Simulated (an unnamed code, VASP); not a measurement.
# One calculation of InSb, two programs

```xyz
2
Lattice="0.0167 3.2945 3.2632 3.2945 0.0167 3.2632 3.3112 3.3112 0.0000" Properties=species:S:1:pos:R:3 pbc="T T T"
In    0.0000    0.0000    0.0054
Sb    1.6556    1.6556    1.6262
```

Change from the starting cell: strained cell.

Alike in both runs: functional r2SCAN; k mesh 10 × 10 × 10; occupations gaussian, width 0.1 eV; no spin polarisation.

The unnamed code relaxed the structure, and its values are those at the end. VASP's run is a single point on that final structure, the one shown.

|  | VASP | unnamed code |
| --- | --- | --- |
| version | VASP 6.6.1 | unnamed code |
| potentials or method | VASP PAW PBE potentials, release 64 (In_d, Sb), cutoff 550 eV | scalar-relativistic, plane waves, PAW |
| valence electrons in the cell | 18 | 28 |

|  | VASP | unnamed code | unnamed code less VASP |
| --- | --- | --- | --- |
| gap on the k mesh at the Fermi level (eV) | none | none | - |
| pressure (GPa) | -0.2 | -0.2 | +0.04 |

VASP's potentials were made for PBE, not for r2SCAN. A gap of «none» marks a metal or a gap that the smearing closes. The functional is the same, so the differences come from potentials, cutoffs and numerics. VASP's potentials hold 18 valence electrons a cell and the unnamed code's 28, so a difference there can come from the potentials and not from the codes. The unnamed code's warnings: stress scf threshold loose.

Spin-orbit coupling is off throughout.

Cost of the runs:

- unnamed code: 56 s of wall time on 4 threads of an Arm Neoverse V1, started by `dft run input.yaml --threads 4 --pin off --max-ram 10240MiB --backend cpu --events-out ev --progress --plain --runs-dir out`.

Each time is that of a single run on a host shared with other jobs, which can slow it. The unnamed code's time covers its whole relaxation, of 3 steps. The unnamed code was a development build. These times show the scale of the cost.
